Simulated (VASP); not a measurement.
# TiFe4 (Fmmm) in VASP: single point with PBE

Aim: the single point of TiFe4 with PBE.

Everything below comes from runs of VASP 6.6.1. Logs are shortened: lines on timing, memory, paths and dates and some standing lists are left out, and cuts for length are marked.

### 1 The cell of the first run

Symmetry: Fmmm, No. 69, orthorhombic system. The conventional cell has a = 3.563 Å, b = 3.576 Å, c = 18.874 Å, α = 90.00°, β = 90.00°, γ = 90.00°. Within 3.3 Å of Ti (site symmetry mmm) lie 4 Ti at 2.52 Å and 8 Fe at 2.72 to 2.73 Å. Fe (site symmetry mm2) has 8 Fe at 2.48 to 2.52 Å and 4 Ti at 2.72 to 2.73 Å within 3.3 Å. Within 3.3 Å of Fe (site symmetry mm2) lie 12 Fe at 2.48 to 2.59 Å.

### 2 Single point, PBE, collinear spin, ferrimagnetic start

Input file INCAR:

```
SYSTEM = TiFe4
PREC = Accurate
ENCUT = 600
EDIFF = 1E-6
ISMEAR = 0
SIGMA = 0.1
LREAL = .FALSE.
LASPH = .TRUE.
NELM = 200
ALGO = Normal
ISIF = 2
LWAVE = .FALSE.
LCHARG = .TRUE.
ISPIN = 2
MAGMOM = -0.47 2.19 2.59 2.59 2.19
LORBIT = 11
LMAXMIX = 4
GGA = PE
LELF = .TRUE.
LVHAR = .TRUE.
NBANDS = 34
ISYM = 0
GGA_COMPAT = .FALSE.
```

Input file KPOINTS:

```
Automatic mesh
0
Gamma
  2 2 2
  0 0 0.5
```

Input file POSCAR:

```
TiFe4
1.0
    0.0000000000      1.7879490000      9.4368986093
    1.7812670356      0.0000000000      9.4368986093
    1.7812670356      1.7879490000      0.0000000000
Ti Fe
1 4
Direct
    0.0000000000      0.0000000000      0.0000000000
    0.3909085000      0.3909085000      0.6090915000
    0.7997525000      0.7997525000      0.2002475000
    0.2002475000      0.2002475000      0.7997525000
    0.6090915000      0.6090915000      0.3909085000
```

Potentials or basis: VASP PAW PBE potentials, release 64 (Ti_sv, Fe).

Run with:

```bash
cat potpaw_PBE.64/Ti_sv/POTCAR potpaw_PBE.64/Fe/POTCAR > POTCAR
mpirun -np 1 vasp_std > vasp.out
```

OUTCAR:

```text
SYSTEM = TiFe4
   PREC = Accurate
   ENCUT = 600
   EDIFF = 1E-6
   ISMEAR = 0
   LREAL = .FALSE.
   LASPH = .TRUE.
   NELM = 200
   ISIF = 2
   ISPIN = 2
   LORBIT = 11
   GGA = PE
   ISYM = 0

 ion  position               nearest neighbor table
   1  0.000  0.000  0.000-   5 2.72   5 2.72   2 2.72   2 2.72   2 2.73   5 2.73   5 2.73   2 2.73

   2  0.391  0.391  0.609-   3 2.48   3 2.48   3 2.48   3 2.48   1 2.72   1 2.72   1 2.73   1 2.73

   3  0.800  0.800  0.200-   2 2.48   2 2.48   2 2.48   2 2.48   4 2.59   4 2.59   4 2.59   4 2.59

   4  0.200  0.200  0.800-   5 2.48   5 2.48   5 2.48   5 2.48   3 2.59   3 2.59   3 2.59   3 2.59

   5  0.609  0.609  0.391-   4 2.48   4 2.48   4 2.48   4 2.48   1 2.72   1 2.72   1 2.73   1 2.73

IMPORTANT INFORMATION: All symmetrisations will be switched off!
NOSYMM: (Re-)initialisation of all symmetry stuff for point group C_1.

----------------------------------------------------------------------------------------

                                     Primitive cell

  volume of cell :      60.1095

  direct lattice vectors                    reciprocal lattice vectors
     0.000000000  1.787949000  9.436898609    -0.280699070  0.279650035  0.052983509
     1.781267036  0.000000000  9.436898609     0.280699070 -0.279650035  0.052983509
     1.781267036  1.787949000  0.000000000     0.280699070  0.279650035 -0.052983509

  length of vectors
     9.604780944  9.603539327  2.523821285     0.399754127  0.399754127  0.399754127

  position of ions in fractional coordinates (direct lattice)
     0.000000000  0.000000000  0.000000000
     0.390908500  0.390908500  0.609091500
     0.799752500  0.799752500  0.200247500
     0.200247500  0.200247500  0.799752500
     0.609091500  0.609091500  0.390908500

  ion indices of the primitive-cell ions
   primitive index   ion index
                 1           1
                 2           2
                 3           3
                 4           4
                 5           5

----------------------------------------------------------------------------------------

 KPOINTS: Automatic mesh

Automatic generation of k-mesh.
 Grid dimensions read from file:
 generate k-points for:    2    2    2

 Generating k-lattice:

  Cartesian coordinates                     Fractional coordinates (reciprocal lattice)
    -0.140349535  0.139825017  0.026491754     0.500000000 -0.000000000 -0.000000000
     0.140349535 -0.139825017  0.026491754     0.000000000  0.500000000  0.000000000
     0.140349535  0.139825017 -0.026491754     0.000000000  0.000000000  0.500000000

  Length of vectors
     0.199877063  0.199877063  0.199877063

  Shift w.r.t. Gamma in fractional coordinates (k-lattice)
     0.000000000  0.000000000  0.500000000

 Subroutine IBZKPT returns following result:
 ===========================================

 Found     16 irreducible k-points:

 Following reciprocal coordinates:
            Coordinates               Weight
  0.000000  0.000000  0.250000      2.000000
  0.000000  0.250000  0.000000      2.000000
  0.250000  0.000000  0.000000      2.000000
 -0.250000 -0.250000 -0.250000      2.000000
  0.500000  0.000000  0.250000      2.000000
  0.500000 -0.250000  0.500000      2.000000
[... 8 lines left out ...]
 -0.250000  0.500000  0.000000      2.000000
  0.250000  0.250000 -0.250000      2.000000
   k-points           NKPTS =     16   k-points in BZ     NKDIM =     16   number of bands    NBANDS=     34
   number of dos      NEDOS =    301   number of ions     NIONS =      5
   total plane-waves  NPLWV = 128000
   dimension x,y,z NGX =    80 NGY =   80 NGZ =   20
   dimension x,y,z NGXF=   160 NGYF=  160 NGZF=   40
   ions per type =               1   4
   NGX,Y,Z   is equivalent  to a cutoff of  13.85, 13.85, 13.17 a.u.
   NGXF,Y,Z  is equivalent  to a cutoff of  27.69, 27.70, 26.35 a.u.
 SYSTEM =  TiFe4
   PREC   = accura    normal or accurate (medium, high low for compatibility)
   ISTART =      0    job   : 0-new  1-cont  2-samecut
   ICHARG =      2    charge: 1-file 2-atom 10-const
   ISPIN  =      2    spin polarized calculation?
   LNONCOLLINEAR =      F non collinear calculations
   LSORBIT =      F    spin-orbit coupling
   LASPH  =      T    aspherical Exc in radial PAW
   ENCUT  =  600.0 eV  44.10 Ry    6.64 a.u.  19.18 19.18  5.04*2*pi/ulx,y,z
   NELM   =    200;   NELMIN=  2; NELMDL= -5     # of ELM steps
   EDIFF  = 0.1E-05   stopping-criterion for ELM
   LREAL  =      F    real-space projection
   EDIFFG = 0.1E-04   stopping-criterion for IOM
   NSW    =      0    number of steps for IOM
   IBRION =     -1    ionic relax: 0-MD 1-quasi-New 2-CG
   NFREE  =      0    steps in history (QN), initial steepest desc. (CG)
   ISIF   =      2    stress and relaxation
   ISYM   =      0    0-nonsym 1-usesym 2-fastsym
   POTIM  = 0.5000    time-step for ionic-motion
   TEBEG  =    0.0;   TEEND  =   0.0 temperature during run
   PSTRESS=    0.0 pullay stress
   NELECT =      44.0000    total number of electrons
   NUPDOWN=      -1.0000    fix difference up-down
   EMIN   =  10.00;   EMAX   =-10.00  energy-range for DOS
   EFERMI =   0.00;   METHOD = LEGACY
   ISMEAR =     0;   SIGMA  =   0.10  broadening in eV -4-tet -1-fermi 0-gaus
   EFERMI_NEDOS =   21; number of points for ismear=-14 and -15
   IALGO  =     38    algorithm
   IMIX   =      4    mixing-type and parameters
     AMIX     =   0.40;   BMIX     =  1.00
     AMIX_MAG =   1.60;   BMIX_MAG =  1.00
  volume/ion in A,a.u.               =      12.02        81.13
  Fermi-wavevector in a.u.,A,eV,Ry     =   1.475405  2.788111 29.617432  2.176820
  Thomas-Fermi vector in A             =   2.590058
   LORBIT       =     11    0 simple, 1 ext, 2 COOP (PROOUT), +10 PAW based schemes
   GGA     = PE    functional components
   LHFCALC =     F    Hartree Fock is set to
   AEXX    =    0.0000 exact exchange contribution
   IVDW    =     0    specifies the selected vdW correction
   LEPSILON=     F    determine dielectric tensor
   LRPA    =     F    only Hartree local field effects (RPA)
 spin polarized calculation
 Gauss-broadening in eV      SIGMA  =   0.10
  energy-cutoff  :      600.00
  volume of cell :       60.11
 maximum number of plane-waves:      2020
 NGX is ok and might be reduce to    80

 number of electron      44.0000006 magnetization       2.0484060

 Free energy of the ion-electron system (eV)
  ---------------------------------------------------
  ext. energy  EPLUGINS =         0.00000000
  ---------------------------------------------------
  free energy    TOTEN  =       -40.77278313 eV

  energy without entropy =      -40.76042312  energy(sigma->0) =      -40.76660312

 E-fermi :   6.5904     XC(G=0): -12.9482

 val. band max:        6.4871109876   @ k =   0.2500   0.2500  -0.2500
 cond. band min:       6.6702064902   @ k =   0.2500   0.2500  -0.2500
 fundamental gap:      0.1830955026
 Fermi energy:         6.5904012935

 spin component 1

 k-point     1 :       0.0000    0.0000    0.2500
  band No.  band energies     occupation
      1     -49.5116      1.00000
      2     -25.7965      1.00000
      3     -25.7906      1.00000
      4     -25.1283      1.00000
      5       0.3352      1.00000
      6       1.4775      1.00000
[... 26 lines left out ...]
     33      10.7285      0.00000
     34      12.0726      0.00000

 k-point     2 :       0.0000    0.2500    0.0000
  band No.  band energies     occupation
      1     -49.5116      1.00000
      2     -25.7965      1.00000
      3     -25.7906      1.00000
      4     -25.1283      1.00000
      5       0.3352      1.00000
      6       1.4775      1.00000
[... 26 lines left out ...]
     33      10.7285      0.00000
     34      12.0726      0.00000
[... 479 lines left out ...]
     33      10.4122      0.00000
     34      13.2751      0.00000

 k-point    16 :       0.2500    0.2500   -0.2500
  band No.  band energies     occupation
      1     -49.5116      1.00000
      2     -25.7965      1.00000
      3     -25.7906      1.00000
      4     -25.1283      1.00000
      5       0.4189      1.00000
      6       1.2002      1.00000
[... 26 lines left out ...]
     33      10.4122      0.00000
     34      13.2751      0.00000
 Fermi energy:         6.5904012935

 spin component 2

 k-point     1 :       0.0000    0.0000    0.2500
  band No.  band energies     occupation
      1     -50.0481      1.00000
      2     -26.4169      1.00000
      3     -26.1735      1.00000
      4     -25.7297      1.00000
      5       0.3700      1.00000
      6       1.5141      1.00000
[... 26 lines left out ...]
     33      10.8351      0.00000
     34      12.1510      0.00000

 k-point     2 :       0.0000    0.2500    0.0000
  band No.  band energies     occupation
      1     -50.0481      1.00000
      2     -26.4169      1.00000
      3     -26.1735      1.00000
      4     -25.7297      1.00000
      5       0.3700      1.00000
      6       1.5141      1.00000
[... 26 lines left out ...]
     33      10.8351      0.00000
     34      12.1510      0.00000
[... 479 lines left out ...]
     33      10.0843      0.00000
     34      13.3074      0.00000

 k-point    16 :       0.2500    0.2500   -0.2500
  band No.  band energies     occupation
      1     -50.0481      1.00000
      2     -26.4169      1.00000
      3     -26.1735      1.00000
      4     -25.7297      1.00000
      5       0.4724      1.00000
      6       1.1767      1.00000
[... 26 lines left out ...]
     33      10.0843      0.00000
     34      13.3074      0.00000

------------------------ aborting loop because EDIFF is reached ----------------------------------------

  FORCE on cell =-STRESS in cart. coord.  units (eV):
  Direction    XX          YY          ZZ          XY          YZ          ZX
  --------------------------------------------------------------------------------------
  -------------------------------------------------------------------------------------
  Total       -3.5662406     -3.6343927     -5.3178384      0.0001041      0.0000540      0.0000494
  in kB      -95.0556160    -96.8721615   -141.7432135      0.0027739      0.0014394      0.0013170
  external PRESSURE =    -111.2236637 kB  Pullay stress =       0.0000000 kB

 VOLUME and BASIS-vectors are now :
 -----------------------------------------------------------------------------
  energy-cutoff  :      600.00
  volume of cell :       60.11
      direct lattice vectors                 reciprocal lattice vectors
     0.000000000  1.787949000  9.436898609    -0.280699070  0.279650035  0.052983509
     1.781267036  0.000000000  9.436898609     0.280699070 -0.279650035  0.052983509
     1.781267036  1.787949000  0.000000000     0.280699070  0.279650035 -0.052983509

 POSITION                                       TOTAL-FORCE (eV/Angst)
 -----------------------------------------------------------------------------------
      0.00000      0.00000      0.00000         0.000000     -0.000000      0.000909
      1.78127      1.78795      7.37793        -0.000108     -0.000108     -0.360907
      1.78127      1.78795     15.09437        -0.000026     -0.000025     -0.618325
      1.78127      1.78795      3.77943         0.000025      0.000025      0.709604
      1.78127      1.78795     11.49587         0.000108      0.000108      0.268719
 -----------------------------------------------------------------------------------
    total drift:                               -0.000000      0.000001      0.000926

  FREE ENERGIE OF THE ION-ELECTRON SYSTEM (eV)
  ---------------------------------------------------
  free  energy   TOTEN  =       -40.7727831253 eV

  energy  without entropy=      -40.7604231155  energy(sigma->0) =      -40.76660312

 total charge

# of ion       s       p       d       tot
------------------------------------------
    1        2.262   6.170   2.000  10.433
    2        0.501   0.533   6.258   7.292
    3        0.486   0.522   6.245   7.253
    4        0.486   0.523   6.242   7.251
    5        0.501   0.533   6.260   7.294
--------------------------------------------------
tot          4.235   8.281  27.006  39.522

 magnetization (x)

# of ion       s       p       d       tot
------------------------------------------
    1       -0.015  -0.026  -0.568  -0.609
    2       -0.001  -0.018   0.405   0.385
    3       -0.007  -0.021   0.977   0.949
    4       -0.007  -0.021   1.077   1.050
    5       -0.002  -0.021   0.410   0.387
--------------------------------------------------
tot         -0.031  -0.107   2.301   2.163
```

It took 13 min on 1 thread of Intel Xeon 8481C, shared host; peak memory 0.47 GiB.

What came out:

| Quantity | Value |
| --- | --- |
| Free energy | -40.7728 eV |
| Pressure | -11.1 GPa |
| Largest force | 0.710 eV/Å |
| Net moment | 2.05 μB per cell |
| Site moments | Ti -0.61; Fe +0.39, +0.95, +1.05 (each value once) μB |
| Valence electrons inside the program's atomic spheres | Ti 10.43; Fe 7.29, 7.25 (each value once) |

Forces in eV/Å, atoms in the order of the input:
```
Ti   0.000  0.000  0.001
Fe   0.000  0.000 -0.361
Fe   0.000  0.000 -0.618
Fe   0.000  0.000  0.710
Fe   0.000  0.000  0.269
```

Stress tensor (GPa, compression positive):
```
 -9.51   0.00   0.00
  0.00  -9.69   0.00
  0.00   0.00 -14.17
```

Levels at points of the mesh, in eV from the Fermi level:
Spin up:
```tsv
k point	band 21	band 22	band 23	band 24	band 25	band 26
(0.00, 0.00, 0.25)	-0.84	-0.79	-0.27	-0.12	0.12	0.28
```
Spin down:
```tsv
k point	band 19	band 20	band 21	band 22	band 23	band 24
(0.00, 0.00, 0.25)	-0.55	-0.52	-0.50	-0.14	0.35	0.87
```

Caveat: the k points lie up to 1.26 Å⁻¹ apart, too coarse for converged energies, forces and pressures.
